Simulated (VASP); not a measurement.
SrO: single point with PBE

Crystal: SrO.

```xyz
2
Lattice="0.0000 2.6041 2.5716 2.6041 0.0000 2.5716 2.6041 2.6041 0.0000" Properties=species:S:1:pos:R:3 pbc="T T T"
Sr    0.0000    0.0000    0.0000
O     2.6041    2.6041    2.5716
```

This cell differs from its parent crystal: strained cell.

| Item | Value |
| --- | --- |
| Program | VASP 6.6.1 |
| Task | single point |
| Functional | PBE |
| Potentials or basis | VASP PAW PBE potentials, release 64 (Sr_sv, O) |
| Cutoff | 600 eV |
| k mesh | 6 × 6 × 6 |
| Occupations | gaussian, width 0.02 eV |
| Spin | no spin polarisation |

```
Pressure               : 0.9 GPa
Band gap on the k mesh : 3.22 eV (least direct gap 3.37 eV)
```

Stress tensor (GPa, compression positive):
```
0.36 0.00 0.00
0.00 0.36 0.00
0.00 0.00 1.94
```

Levels at points of the mesh, in eV from the valence-band top:
```tsv
k point	band 5	band 6	band 7	band 8	band 9	band 10	band 11	band 12
(0.00, 0.00, 0.00)	-14.17	-0.04	-0.04	0.00	3.77	6.10	6.10	6.19
(0.50, 0.00, 0.00)	-12.99	-2.15	-1.12	-1.12	6.41	8.22	8.66	8.68
(0.50, 0.50, 0.00)	-14.52	-0.45	-0.15	-0.15	3.22	7.59	9.97	10.16
(0.50, 0.00, 0.50)	-14.49	-0.53	-0.15	-0.10	3.27	7.58	9.98	10.10
```

It took 21 s on 1 thread of Intel Xeon 8481C, on a shared host, peak memory 0.18 GiB.

Caveat: the cell differs from its parent crystal (strained cell). A k mesh can miss the band edges.
